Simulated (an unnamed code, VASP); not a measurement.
Si5Ru in VASP and in the unnamed code

```
CELL_PARAMETERS angstrom
5.00294 0.00000 0.00000
-2.50147 4.33267 0.00000
0.00000 0.00000 4.06477
ATOMIC_POSITIONS crystal
Si 0.33333 0.66667 0.00000
Si 0.66667 0.33333 0.00000
Si 0.50000 0.00000 0.50000
Si 0.50000 0.50000 0.50000
Si 0.00000 0.50000 0.50000
Ru 0.00000 0.00000 0.00000
```

Change from the starting cell: species swapped into the LaPt5 type (P6/mmm, No. 191).

Alike in both runs: task relaxation of cell and atoms; functional PBE; k mesh 12 × 12 × 10; occupations gaussian, width 0.1 eV; no spin polarisation.

|  | VASP | unnamed code |
| --- | --- | --- |
| version | VASP 6.6.1 | unnamed code |
| potentials or method | VASP PAW PBE potentials, release 64 (Si, Ru_pv) | scalar-relativistic, plane waves, PAW |
| plane-wave cutoff (eV) | 600 | 420 |
| valence electrons in the cell | 34 | 36 |

```csv
,VASP,unnamed code,unnamed code less VASP
"gap on the k mesh at the Fermi level, each at its own relaxed structure (eV)",none,none,-
relaxed volume (Å³/atom),15.14,15.15,+0.008
relaxed length of the cell vector where the two differ most in proportion (Å),4.710,4.711,+0.0012
```

A gap of «none» marks a metal or a gap that the smearing closes. VASP's potentials hold 34 valence electrons a cell and the unnamed code's 36, so a difference there can come from the potentials and not from the codes.

How long it took:

|  | VASP | unnamed code |
| --- | --- | --- |
| wall time | not given | 56 s |
| run on | 1 core | 1 thread |
| processor | AMD EPYC 9R45 (Zen 5) | AMD EPYC 9R45 (Zen 5) |
| launch command | `mpirun -np 1 vasp_std > vasp.out` | `dft run input.yaml --threads 1 --pin off --max-ram 2560MiB --backend cpu --events-out ev --progress --plain --runs-dir out` |

Each run was timed once on a shared host, so it is rough. The unnamed code's time covers its whole relaxation, of 11 steps. The unnamed code was a development build. These times show the scale of the cost.
